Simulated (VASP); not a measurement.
A run of VASP 6.6.1:

File INCAR:

```
SYSTEM = B
PREC = Accurate
ENCUT = 520
EDIFF = 1E-6
ISMEAR = 0
SIGMA = 0.1
LREAL = .False.
LASPH = .True.
NELM = 80
ALGO = Normal
ISIF = 2
LWAVE = .False.
LCHARG = .False.
GGA = PE
NBANDS = 18
```

Contents of KPOINTS:

```
regular mesh
0
Gamma
  6 6 6
  0 0 0
```

Contents of POSCAR:

```
B
1.0
    3.4405560538      0.0000000000      0.0000000000
    0.0000000000      3.4405560538      0.0000000000
    0.0000000000      0.0000000000      3.4405560538
B
6
Direct
    0.2500000000      0.5000000000      0.0000000000
    0.7500000000      0.5000000000      0.0000000000
    0.0000000000      0.2500000000      0.5000000000
    0.0000000000      0.7500000000      0.5000000000
    0.5000000000      0.0000000000      0.2500000000
    0.5000000000      0.0000000000      0.7500000000
```

Potentials or basis: VASP PAW PBE potentials, release 64 (B).

Launch:

```sh
$ cat potpaw_PBE.64/B/POTCAR > POTCAR
$ mpirun -np 1 vasp_std > vasp.out
```

Hardware: 1 thread of AMD EPYC 9R45 96-Core Processor (Zen 5), with other jobs on the host.

How long does it take, and how much memory?

Wall time 7 s on 1 thread of AMD EPYC 9R45 96-Core Processor (Zen 5), with other jobs on the host, peak memory 0.12 GiB. Counts: scf iterations 11, k points 20.
